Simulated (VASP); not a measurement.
Crystal: Al4B3P.

```xyz
8
Lattice="5.1240 0.0000 0.0000 -2.5620 4.4375 0.0000 0.0000 0.0000 5.4696" Properties=species:S:1:pos:R:3 pbc="T T T"
Al    2.5620    0.0000    0.0000
Al   -1.2810    2.2188    0.0000
Al    1.2810    2.2188    0.0000
Al    0.0000    0.0000    0.0000
B     2.5620    0.0000    2.7348
B    -1.2810    2.2188    2.7348
B     1.2810    2.2188    2.7348
P     0.0000    0.0000    2.7348
```

The cell was generated, and may not be a known phase.

```yaml
Program: VASP 6.6.1
Task: relaxation of cell and atoms
Functional: PBE
Potentials_or_basis: VASP PAW PBE potentials, release 64 (Al, B, P)
Cutoff: 500 eV
k_mesh: 4 × 4 × 3
Occupations: gaussian, width 0.2 eV
Spin: no spin polarisation
```

At the start: pressure -5.1 GPa; volume 15.55 Å³/atom.

Task: Where does the relaxation end?

Result: Over 6 steps the energy falls by 174.2 meV/atom and the volume is 14.12 Å³/atom (-9.2 %); space group P6/mmm (No. 191, to 0.1 Å) before and after.

Step by step:
```
step  energy change (eV)  largest force (eV/Å)  pressure (GPa)  volume (Å³)
   1              0.0000                0.0000           -5.15       124.37
   2             -1.1073                0.0000           -2.20       115.22
   3             -1.3493                0.0000            3.65       108.84
   4             -1.3705                0.0000            1.84       110.40
   5             -1.3709                0.0000            2.16       110.11
   6             -1.3935                0.0000           -0.10       112.97
```

Final structure:
```
Al B P
1.0
     5.25551    0.00000    0.00000
    -2.62776    4.55141    0.00000
     0.00000    0.00000    4.72293
Al B P
4 3 1
Direct
  0.50000 0.00000 0.00000
  0.00000 0.50000 0.00000
  0.50000 0.50000 0.00000
  0.00000 0.00000 0.00000
  0.50000 0.00000 0.50000
  0.00000 0.50000 0.50000
  0.50000 0.50000 0.50000
  0.00000 0.00000 0.50000
```

Caveat: the k points lie up to 0.44 Å⁻¹ apart in the final cell, too coarse for converged energies and pressures of a metal.

Run time: the PBE cell relaxation behind this (8 atoms in its input) needed 79 s (wall time) on one MPI rank of Intel Xeon 8481C. Launch command: `mpirun -np 1 vasp_std > vasp.out`. The host was shared, so the time is rough.
